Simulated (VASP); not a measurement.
Runs of VASP 6.6.1 on Cr. The structure is that of space group P6_3/mmc (No. 194), or close to it. The cells are those of the table. 

```csv
cell,gap on the mesh (eV),pressure (GPa)
"a = 2.398, b = 2.398, c = 4.282 Å, angles 90.0, 90.0, 120.0°, 2 atoms",none,37.0
"a = 2.598, b = 2.598, c = 4.641 Å, angles 90.0, 90.0, 120.0°, 2 atoms",none,-20.2
"a = 2.433, b = 2.433, c = 4.346 Å, angles 90.0, 90.0, 120.0°, 2 atoms",none,(a)
"a = 2.468, b = 2.468, c = 4.408 Å, angles 90.0, 90.0, 120.0°, 2 atoms",none,9.6
```

Alike in all rows: task single point; level revPBE; potentials or basis VASP PAW PBE potentials, release 64 (Cr_pv); no spin polarisation; k mesh 16 × 16 × 8; cutoff (eV) 520; smearing fermi-dirac 0.1 eV.

Problem. Fill in the values left out.

Solution. (a) 21.9.

Caveats: the PAW data sets were made with another functional, which shifts forces and pressure a little; the run has no spin polarisation.

A gap of «none» marks levels without a gap at the run's occupations.

Run times: 4 timed runs behind this (revPBE single point; inputs of 2 atoms) took 30 to 40 s of wall time each, on one MPI rank of Intel Xeon Platinum 8488C (Sapphire Rapids). Launch command: `mpirun -np 1 vasp_std > vasp.out`. The hosts were shared with other jobs, which can slow a run.
